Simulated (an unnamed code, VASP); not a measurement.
## Two plane-wave programs on Li16Nb16O49

```xyz
81
Lattice="5.1899 2.9964 9.3444 -5.1899 2.9964 9.3444 0.0000 -5.9928 9.3444" Properties=species:S:1:pos:R:3 pbc="T T T"
Li    0.0133   -0.0505   10.0886
Li    0.0351   -0.0475    3.0433
Li    0.0023   -2.9731   14.8486
Li    0.0136   -2.9832    7.7099
Li   -2.6207    1.5063   14.7197
Li   -2.5816    1.5123    7.7099
Li   -2.5957   -1.4890   19.4200
Li   -2.7526   -1.5236   12.4058
Li    2.7076    1.5244   14.7403
Li    2.5454    1.5424    7.7588
Li    2.5774   -1.5052   19.3953
Li    2.5599   -1.4650   12.4054
Li   -0.0214    2.9904   19.4608
Li   -0.0092    3.0476   12.3822
Li    0.0192   -0.0062   24.0482
Li   -0.0067    0.0396   17.2330
Nb    0.1365    0.3286   14.1941
Nb    0.0012   -0.0028    6.9918
Nb   -0.0075   -3.0027   18.6711
Nb   -0.0655   -2.9696   11.7283
Nb   -2.6338    1.4832   18.6548
Nb   -2.5853    1.4955   11.6664
Nb   -2.6193   -1.4896   23.3455
Nb   -2.5726   -1.5067   16.2980
Nb    2.5943    1.5157   18.6601
Nb    2.5863    1.5012   11.6522
Nb    2.6060   -1.5452   23.3250
Nb    2.5878   -1.4849   16.3214
Nb    0.0062    2.9977   23.3322
Nb   -0.0832    3.1577   16.4716
Nb    0.0439    0.1147   28.0799
Nb   -0.0068   -0.0196   21.0026
O    -0.9301   -1.2755    8.4617
O    -0.6432    1.4578    8.4571
O     1.5919   -0.1521    8.4416
O     0.6527   -1.5397    6.1292
O     1.0003    1.3467    6.1371
O    -1.6616    0.1919    6.1330
O    -0.9700   -4.4963   13.0589
O    -1.0813   -2.0918   13.3147
O     1.5513   -3.1649   13.1536
O     0.6379   -4.5654   10.8052
O     1.0833   -1.8061   10.6605
O    -1.6332   -2.8022   10.7382
O    -3.5057    0.2235   13.1476
O    -3.2405    2.9571   13.1489
O    -0.9866    1.4393   13.1991
O    -1.9461   -0.0349   10.8024
O    -1.5760    2.8339   10.8002
O    -4.2371    1.7024   10.8171
O    -3.5246   -2.7646   17.8137
O    -3.1968   -0.0460   17.7129
O    -0.9958   -1.6701   17.7920
O    -1.9653   -3.1078   15.5258
O    -1.5308   -0.2059   15.3971
O    -4.2249   -1.3050   15.4388
O     1.7592    0.3212   13.2275
O     1.8878    2.9377   13.1453
O     4.2172    1.3405   13.1266
O     3.2155   -0.0604   10.8230
O     3.5839    2.8221   10.7801
O     0.9302    1.6788   10.7873
O     1.6532   -2.7608   17.8002
O     1.9473   -0.0293   17.7895
O     4.1917   -1.6550   17.7998
O     3.2401   -3.0320   15.4852
O     3.6398   -0.1689   15.4756
O     0.9589   -1.2675   15.4098
O    -0.9126    1.7160   17.8396
O    -0.6423    4.4652   17.8544
O     1.6025    2.8619   17.8422
O     0.7132    1.5236   15.5602
O     0.9870    4.3214   15.4984
O    -1.6770    3.2211   15.4980
O    -0.9619   -1.2696   22.4813
O    -0.6396    1.4662   22.4596
O     1.5589   -0.2160   22.4964
O     0.6556   -1.5621   20.1495
O     1.0383    1.3136   20.1663
O    -1.6210    0.1774   20.1001
O    -0.2166   -1.1109   12.6893
```

Alike in both runs: functional PBE; k mesh 1 × 1 × 1; no spin polarisation.

The unnamed code relaxed the structure, and its values are those at the end. VASP's run is a single point on that final structure, the one shown.

```csv
,VASP,unnamed code
version,VASP 6.6.1,unnamed code
potentials or method,"VASP PAW PBE potentials, release 64 (Li_sv, Nb_sv, O), cutoff 520 eV",plane-wave PAW DFT
occupations,"gaussian, width 0.01 eV",fixed
valence electrons in the cell,550,550
```

```csv
,VASP,unnamed code,unnamed code less VASP
gap on the k mesh at the Fermi level (eV),2.65,2.67,+0.013
rms of the force components (eV/Å),0.028,0.003,-0.0257
```

Noted on VASP's run: the cutoff is under 1.25 times that of the potentials, so the pressure is a little rough.

Time and hardware:

|  | unnamed code | VASP |
| --- | --- | --- |
| wall time | 74 s | not given |
| run on | 8 threads | 1 core |
| processor | Arm Neoverse V1 | Intel Xeon 8259CL |
| launch command | `dft run input.yaml --threads 8 --pin off --max-ram 18841MiB --backend cpu --events-out ev --progress --plain --runs-dir out` | `mpirun -np 1 vasp_gam > vasp.out` |

Each run was timed once on a host shared with other jobs, which can slow it. The unnamed code's time covers its whole relaxation, of 14 steps. The unnamed code was a development build. These times show the scale of the cost.
